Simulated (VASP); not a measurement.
**SiC: single point with PBE**

SiC:

```
Si C
1.0
     0.00000    2.17805    2.17805
     2.17805    0.00000    2.17805
     2.17805    2.17805    0.00000
Si C
1 1
Cartesian
  0.0000 0.0000 0.0000
  1.0890 1.0890 1.0890
```

```
Program                : VASP 6.6.1
Task                   : single point
Functional             : PBE
Potentials or basis    : VASP PAW PBE potentials, release 64 (Si, C)
Cutoff                 : 600 eV
k mesh                 : 20 × 20 × 20
Occupations            : gaussian, width 0.01 eV
Spin                   : no spin polarisation
Dipole correction      : no
Further INCAR settings : ALGO = Normal; EDIFF = 1e-06; NBANDS = 11
```

The pressure is 3.4 GPa and the band gap on the k mesh is 1.36 eV (least direct gap 4.54 eV).

Levels at points of the mesh, in eV from the valence-band top:
```tsv
k point	band 1	band 2	band 3	band 4	band 5	band 6	band 7	band 8
(0.00, 0.00, 0.00)	-15.41	0.00	0.00	0.00	6.25	7.32	7.32	7.32
(0.50, 0.00, 0.00)	-11.84	-8.54	-1.05	-1.05	5.45	7.23	7.23	10.06
(0.50, 0.50, 0.00)	-10.39	-7.80	-3.19	-3.19	1.36	4.33	14.05	14.05
```

It took 2.3 min on 1 thread of Intel Xeon 8481C (shared host), peak memory 0.2 GiB.

Caveat: the cell stands under pressure. A k mesh can miss the band edges.
